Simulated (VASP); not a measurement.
WC, 2 atoms in the cell. Symmetry: P-6m2, No. 187, hexagonal system. The conventional cell has a = 2.923 Å, b = 2.923 Å, c = 2.794 Å, α = 90.00°, β = 90.00°, γ = 120.00°. W (site symmetry -6m2) has 6 C at 2.19 Å and 8 W at 2.79 to 2.92 Å within 3.0 Å. C (site symmetry -6m2) has 6 W at 2.19 Å and 8 C at 2.79 to 2.92 Å within 3.0 Å.  This cell differs from its parent crystal: uniaxial strain along c: -1.5 %.

| Property | Result |
| --- | --- |
| Program | VASP 6.6.1 |
| Task | single point |
| Functional | r2SCAN |
| Potentials or basis | VASP PAW PBE potentials, release 64 (W_sv, C) |
| Cutoff | 520 eV |
| k mesh | 24 × 24 × 18 |
| Occupations | gaussian, width 0.1 eV |
| Spin | no spin polarisation |
| Dipole correction | no |
| Further INCAR settings | ALGO = Normal; EDIFF = 1e-06; NBANDS = 16 |

Potentials or basis: VASP PAW PBE potentials, release 64 (W_sv, C).

Launch:

```console
$ cat potpaw_PBE.64/W_sv/POTCAR potpaw_PBE.64/C/POTCAR > POTCAR
$ cp INCAR.step1 INCAR
$ mpirun -np 1 vasp_std > vasp.out
$ cp INCAR.step2 INCAR
$ mpirun -np 1 vasp_std > vasp.out
```

Hardware: 1 thread of Oxide Virtual Turin-like Processor (shared host).

Q: Estimate the wall time of this run.

A: Run time: 13 min on 1 thread of Oxide Virtual Turin-like Processor, on a shared host, peak memory 0.28 GiB. Counts: k points 610.
